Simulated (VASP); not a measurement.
# SiGeN in VASP: further runs

SiGeN is run at these levels: PBE+D3(BJ); tasks: single point.

All numbers are computed with VASP 6.6.1; they aren't measurements. Logs are shortened: lines on timing, memory, paths and dates and some standing lists are left out, and cuts for length are marked.

## Step 1: The cell of the first run

The cell holds a slab with vacuum, 3 atoms: a = 3.921 Å, b = 3.921 Å, c = 16.088 Å, α = 90.00°, β = 90.00°, γ = 120.00°.

## Step 2: Single point, PBE+D3(BJ), collinear spin, ferromagnetic start

The input, INCAR:

```
SYSTEM = SiGeN
ALGO = Normal
DIPOL = 0.5 0.5 0.298
EDIFF = 1E-6
ENCUT = 520
GGA = PE
GGA_COMPAT = .FALSE.
IDIPOL = 3
ISIF = 2
ISMEAR = 0
ISPIN = 2
IVDW = 12
LASPH = .TRUE.
LCHARG = .FALSE.
LDIPOL = .TRUE.
LORBIT = 11
LREAL = .FALSE.
LWAVE = .FALSE.
MAGMOM = 0 0 3
NBANDS = 22
NELM = 200
NELMDL = -8
PREC = Accurate
SIGMA = 0.1
```

The input, KPOINTS:

```
k-points
0
G
  9 9 1
  0 0 0
```

The input, POSCAR:

```
SiGeN
1.0
    3.9206508983      0.0000000000      0.0000000000
   -1.9603254491      3.3953832773      0.0000000000
    0.0000000000      0.0000000000     16.0880098198
Si Ge N
1 1 1
Direct
    0.3333333333      0.6666666667      0.2851819381
    0.6666666666      0.3333333333      0.2486323694
    0.5000000000      1.0000000000      0.3594401638
```

Potentials or basis: VASP PAW PBE potentials, release 64 (Si, Ge_d, N).

Run with:

```console
cat potpaw_PBE.64/Si/POTCAR potpaw_PBE.64/Ge_d/POTCAR potpaw_PBE.64/N/POTCAR > POTCAR
mpirun -np 1 vasp_std > vasp.out
```

OUTCAR:

```text
SYSTEM = SiGeN
   EDIFF = 1E-6
   ENCUT = 520
   GGA = PE
   ISIF = 2
   ISMEAR = 0
   ISPIN = 2
   IVDW = 12
   LASPH = .TRUE.
   LORBIT = 11
   LREAL = .FALSE.
   NELM = 200
   NELMDL = -8
   PREC = Accurate
 IVDW          = 12

 ion  position               nearest neighbor table
   1  0.333  0.667  0.285-   3 1.65   2 2.34   2 2.34   2 2.34
   2  0.667  0.333  0.249-   3 2.11   1 2.34   1 2.34   1 2.34
   3  0.500  0.000  0.359-   1 1.65   2 2.11

  LATTYP: Found a hexagonal cell.
 ALAT       =     3.9206508983
 C/A-ratio  =     4.1034027862

  Lattice vectors:

 A1 = (   3.9206508983,   0.0000000000,   0.0000000000)
 A2 = (  -1.9603254491,   3.3953832773,   0.0000000000)
 A3 = (   0.0000000000,   0.0000000000,  16.0880098198)

Analysis of symmetry for initial positions (statically):
=====================================================================
 Subroutine PRICEL returns:
 Original cell was already a primitive cell.

 Routine SETGRP: Setting up the symmetry group for a
 hexagonal supercell.

 Subroutine GETGRP returns: Found  2 space group operations
 (whereof  2 operations were pure point group operations)
 out of a pool of 24 trial point group operations.

The static configuration has the point symmetry C_1h.

Analysis of symmetry for dynamics (positions and initial velocities):
=====================================================================
 Subroutine PRICEL returns:
 Original cell was already a primitive cell.

 Routine SETGRP: Setting up the symmetry group for a
 hexagonal supercell.

 Subroutine GETGRP returns: Found  2 space group operations
 (whereof  2 operations were pure point group operations)
 out of a pool of 24 trial point group operations.

The dynamic configuration has the point symmetry C_1h.

Analysis of structural, dynamic, and magnetic symmetry:
=====================================================================
 Subroutine PRICEL returns:
 Original cell was already a primitive cell.

 Routine SETGRP: Setting up the symmetry group for a
 hexagonal supercell.

 Subroutine GETGRP returns: Found  2 space group operations
 (whereof  2 operations were pure point group operations)
 out of a pool of 24 trial point group operations.

The overall configuration has the point symmetry C_1h.

 Subroutine INISYM returns: Found  2 space group operations
 (whereof  2 operations are pure point group operations),
 and found     1 'primitive' translations

----------------------------------------------------------------------------------------

                                     Primitive cell

  volume of cell :     214.1654

  direct lattice vectors                    reciprocal lattice vectors
     3.920650898  0.000000000  0.000000000     0.255059689  0.147258780  0.000000000
    -1.960325449  3.395383277  0.000000000     0.000000000  0.294517561  0.000000000
     0.000000000  0.000000000 16.088009820     0.000000000  0.000000000  0.062158092

  length of vectors
     3.920650898  3.920650898 16.088009820     0.294517561  0.294517561  0.062158092

  position of ions in fractional coordinates (direct lattice)
     0.333333333  0.666666667  0.285181938
     0.666666667  0.333333333  0.248632369
     0.500000000  0.000000000  0.359440164

  ion indices of the primitive-cell ions
   primitive index   ion index
                 1           1
                 2           2
                 3           3

----------------------------------------------------------------------------------------

 KPOINTS: k-points

Automatic generation of k-mesh.
 Grid dimensions read from file:
 generate k-points for:    9    9    1

 Generating k-lattice:

  Cartesian coordinates                     Fractional coordinates (reciprocal lattice)
     0.028339965  0.016362087  0.000000000     0.111111111  0.000000000  0.000000000
     0.000000000  0.032724173  0.000000000     0.000000000  0.111111111  0.000000000
     0.000000000  0.000000000  0.062158092     0.000000000  0.000000000  1.000000000

  Length of vectors
     0.032724173  0.032724173  0.062158092

  Shift w.r.t. Gamma in fractional coordinates (k-lattice)
     0.000000000  0.000000000  0.000000000

 Subroutine IBZKPT returns following result:
 ===========================================

 Found     25 irreducible k-points:

 Following reciprocal coordinates:
            Coordinates               Weight
  0.000000  0.000000  0.000000      1.000000
  0.111111 -0.000000  0.000000      4.000000
  0.000000  0.111111  0.000000      2.000000
  0.222222 -0.000000  0.000000      4.000000
  0.000000  0.222222  0.000000      2.000000
  0.333333  0.000000  0.000000      4.000000
[... 16 lines left out ...]
 -0.222222 -0.444444  0.000000      4.000000
  0.444444  0.333333  0.000000      4.000000
   k-points           NKPTS =     25   k-points in BZ     NKDIM =     25   number of bands    NBANDS=     22
   number of dos      NEDOS =    301   number of ions     NIONS =      3
   total plane-waves  NPLWV = 108000
   dimension x,y,z NGX =    30 NGY =   30 NGZ =  120
   dimension x,y,z NGXF=    60 NGYF=   60 NGZF=  240
   ions per type =               1   1   1
   NGX,Y,Z   is equivalent  to a cutoff of  12.72, 12.72, 12.40 a.u.
   NGXF,Y,Z  is equivalent  to a cutoff of  25.44, 25.44, 24.80 a.u.
 SYSTEM =  SiGeN
   PREC   = accura    normal or accurate (medium, high low for compatibility)
   ISTART =      0    job   : 0-new  1-cont  2-samecut
   ICHARG =      2    charge: 1-file 2-atom 10-const
   ISPIN  =      2    spin polarized calculation?
   LNONCOLLINEAR =      F non collinear calculations
   LSORBIT =      F    spin-orbit coupling
   LASPH  =      T    aspherical Exc in radial PAW
   ENCUT  =  520.0 eV  38.22 Ry    6.18 a.u.   7.29  7.29 29.91*2*pi/ulx,y,z
   NELM   =    200;   NELMIN=  2; NELMDL= -8     # of ELM steps
   EDIFF  = 0.1E-05   stopping-criterion for ELM
   LREAL  =      F    real-space projection
   EDIFFG = 0.1E-04   stopping-criterion for IOM
   NSW    =      0    number of steps for IOM
   IBRION =     -1    ionic relax: 0-MD 1-quasi-New 2-CG
   NFREE  =      0    steps in history (QN), initial steepest desc. (CG)
   ISIF   =      2    stress and relaxation
   ISYM   =      2    0-nonsym 1-usesym 2-fastsym
   POTIM  = 0.5000    time-step for ionic-motion
   TEBEG  =    0.0;   TEEND  =   0.0 temperature during run
   PSTRESS=    0.0 pullay stress
   NELECT =      23.0000    total number of electrons
   NUPDOWN=      -1.0000    fix difference up-down
   EMIN   =  10.00;   EMAX   =-10.00  energy-range for DOS
   EFERMI =   0.00;   METHOD = LEGACY
   ISMEAR =     0;   SIGMA  =   0.10  broadening in eV -4-tet -1-fermi 0-gaus
   EFERMI_NEDOS =   21; number of points for ismear=-14 and -15
   IALGO  =     38    algorithm
   IMIX   =      4    mixing-type and parameters
     AMIX     =   0.40;   BMIX     =  1.00
     AMIX_MAG =   1.60;   BMIX_MAG =  1.00
  volume/ion in A,a.u.               =      71.39       481.75
  Fermi-wavevector in a.u.,A,eV,Ry     =   0.778158  1.470505  8.238730  0.605530
  Thomas-Fermi vector in A             =   1.880995
   LORBIT       =     11    0 simple, 1 ext, 2 COOP (PROOUT), +10 PAW based schemes
   GGA     = PE    functional components
   LHFCALC =     F    Hartree Fock is set to
   AEXX    =    0.0000 exact exchange contribution
   IVDW    =    12    specifies the selected vdW correction
   LEPSILON=     F    determine dielectric tensor
   LRPA    =     F    only Hartree local field effects (RPA)
 spin polarized calculation
 Gauss-broadening in eV      SIGMA  =   0.10
  energy-cutoff  :      520.00
  volume of cell :      214.17
 maximum number of plane-waves:      5849
 NGX is ok and might be reduce to    30
   NGX = 15   NGY = 15   NGZ = 59

 number of electron      23.0000005 magnetization       0.8134192

 dipolmoment           0.000000      0.000000      0.192981 electrons x Angstroem

 Free energy of the ion-electron system (eV)
  ---------------------------------------------------
  ext. energy  EPLUGINS =         0.00000000
  ---------------------------------------------------
  free energy    TOTEN  =       -15.14059534 eV

  energy without entropy =      -15.13457057  energy(sigma->0) =      -15.13758295

 E-fermi :  -3.7053     XC(G=0):  -3.1124

 val. band max:       -3.7247858588   @ k =  -0.4444   0.2222   0.0000
 cond. band min:      -3.6709771978   @ k =   0.4444  -0.0000   0.0000
 fundamental gap:      0.0538086610
 Fermi energy:        -3.7053059059

 spin component 1

 k-point     1 :       0.0000    0.0000    0.0000
  band No.  band energies     occupation
      1     -27.7569      1.00000
      2     -27.7342      1.00000
      3     -27.7236      1.00000
      4     -27.6954      1.00000
      5     -27.6924      1.00000
      6     -18.8136      1.00000
[... 574 lines left out ...]
      6     -18.3425      1.00000
[... 14 lines left out ...]
     21       5.7061      0.00000
     22       6.2309      0.00000

 [... further k-points ...]

 spin component 2

 k-point     1 :       0.0000    0.0000    0.0000
  band No.  band energies     occupation
      1     -27.7494      1.00000
      2     -27.7122      1.00000
      3     -27.6991      1.00000
      4     -27.6773      1.00000
      5     -27.6618      1.00000
      6     -18.3347      1.00000
[... 574 lines left out ...]
      6     -17.8023      1.00000
[... 14 lines left out ...]
     21       5.7938      0.00000
     22       6.3567      0.00000

 [... further k-points ...]

------------------------ aborting loop because EDIFF is reached ----------------------------------------

 vacuum level on the upper side and lower side of the slab       (xc-potential included)         1.268        -1.267

 Edisp (eV)   -0.38566

 E8    (eV) :    -0.1640

  FORCE on cell =-STRESS in cart. coord.  units (eV):
  Direction    XX          YY          ZZ          XY          YZ          ZX
  --------------------------------------------------------------------------------------
  -------------------------------------------------------------------------------------
  Total       1.72865     4.01550     0.01498     0.00000     2.06621     0.00000
  in kB      12.93209    30.04006     0.11206     0.00000    15.45739     0.00000
  external pressure =       14.36 kB  Pullay stress =        0.00 kB

 VOLUME and BASIS-vectors are now :
 -----------------------------------------------------------------------------
  energy-cutoff  :      520.00
  volume of cell :      214.17
      direct lattice vectors                 reciprocal lattice vectors
     3.920650898  0.000000000  0.000000000     0.255059689  0.147258780  0.000000000
    -1.960325449  3.395383277  0.000000000     0.000000000  0.294517561  0.000000000
     0.000000000  0.000000000 16.088009820     0.000000000  0.000000000  0.062158092

 POSITION                                       TOTAL-FORCE (eV/Angst)
 -----------------------------------------------------------------------------------
     -0.00000      2.26359      4.58801        -0.000000     -1.088630     -0.164219
      1.96033      1.13179      4.00000        -0.000000     -0.429446      0.093452
      1.96033      0.00000      5.78268         0.000000      1.518075      0.070768
 -----------------------------------------------------------------------------------
    total drift:                               -0.000000      0.000035     -0.003102

  FREE ENERGIE OF THE ION-ELECTRON SYSTEM (eV)
  ---------------------------------------------------
  free  energy   TOTEN  =       -15.5262578280 eV

  energy  without entropy=      -15.5202330613  energy(sigma->0) =      -15.52324544

 vacuum level on the upper side and lower side of the slab         3.765         1.141

 total charge

# of ion       s       p       d       tot
------------------------------------------
    1        0.784   0.953   0.000   1.737
    2        1.164   1.242  10.049  12.455
    3        1.324   2.267   0.000   3.592
--------------------------------------------------
tot          3.273   4.463  10.049  17.784

 magnetization (x)

# of ion       s       p       d       tot
------------------------------------------
    1       -0.001   0.019   0.000   0.018
    2        0.002   0.101   0.005   0.108
    3        0.012   0.350   0.000   0.362
--------------------------------------------------
tot          0.013   0.469   0.005   0.488
```

Run time: 9.2 min. Hardware: 1 thread of Oxide Virtual Turin-like, shared host; peak memory 0.48 GiB.

Results:

* Free energy: -15.5263 eV
* Largest force: 1.520 eV/Å
* Net moment: 0.81 μB per cell
* Site moments: Si +0.02; Ge +0.11; N +0.36 μB
* Valence electrons inside the program's atomic spheres: Si 1.74; Ge 12.46; N 3.59
* Dispersion energy per atom: -0.129 eV

Forces in eV/Å, atoms in the order of the input:
```
Si   0.000 -1.089 -0.164
Ge   0.000 -0.429  0.093
N    0.000  1.518  0.071
```

## Step 3: Single point, PBE+D3(BJ), collinear spin, ferromagnetic start

The input, INCAR:

```
SYSTEM = SiGeN
PREC = Accurate ; ENCUT = 520
EDIFF = 1E-6 ; ISMEAR = 0
SIGMA = 0.1 ; LREAL = .FALSE.
LASPH = .TRUE. ; NELM = 200
ALGO = Normal ; ISIF = 2
LWAVE = .FALSE. ; LCHARG = .FALSE.
ISPIN = 2 ; MAGMOM = 0 0 3
LORBIT = 11 ; LDIPOL = .TRUE.
IDIPOL = 3 ; DIPOL = 0.5 0.5 0.299
GGA = PE ; IVDW = 12
NBANDS = 22 ; GGA_COMPAT = .FALSE.
NELMDL = -8
```

The input, KPOINTS:

```
Automatic mesh
0
G
  9 9 1
  0 0 0
```

The input, POSCAR:

```
SiGeN
1.0
    3.9206508983      0.0000000000      0.0000000000
   -1.9603254491      3.3953832773      0.0000000000
    0.0000000000      0.0000000000     16.0880098198
Si Ge N
1 1 1
Direct
    0.3333333333      0.6666666667      0.2851819381
    0.6666666667      0.3333333333      0.2486323694
    0.6666666667      0.8333333334      0.3618016201
```

Potentials or basis: VASP PAW PBE potentials, release 64 (Si, Ge_d, N).

Run with:

```console
cat potpaw_PBE.64/Si/POTCAR potpaw_PBE.64/Ge_d/POTCAR potpaw_PBE.64/N/POTCAR > POTCAR
mpirun -np 1 vasp_std > vasp.out
```

Run time: 8.5 min. Hardware: 1 thread of Oxide Virtual Turin-like, shared host; peak memory 0.47 GiB.

It converged, with:

```yaml
Free_energy: -14.8690 eV
Largest_force: 0.954 eV/Å
Net_moment: 0.90 μB per cell
Site_moments: Si +0.02; Ge +0.06; N +0.48 μB
Valence_electrons_inside_the_program's_atomic_spheres: Si 1.71; Ge 12.38; N 3.52
Dispersion_energy_per_atom: -0.140 eV
```

Forces on the atoms (eV/Å):
```
Si  -0.752 -0.434  0.394
Ge   0.343  0.198 -0.454
N    0.410  0.236  0.060
```

Levels at points of the mesh, in eV from the Fermi level:
Spin up:
| k point | band 10 | band 11 | band 12 | band 13 | band 14 | band 15 |
| --- | --- | --- | --- | --- | --- | --- |
| (0.00, 0.00, 0.00) | -2.02 | -1.81 | -0.20 | 0.74 | 1.35 | 3.22 |
Spin down:
| k point | band 8 | band 9 | band 10 | band 11 | band 12 | band 13 | band 14 | band 15 |
| --- | --- | --- | --- | --- | --- | --- | --- | --- |
| (0.00, 0.00, 0.00) | -2.81 | -2.63 | -1.83 | -1.04 | 0.09 | 1.37 | 1.62 | 3.35 |
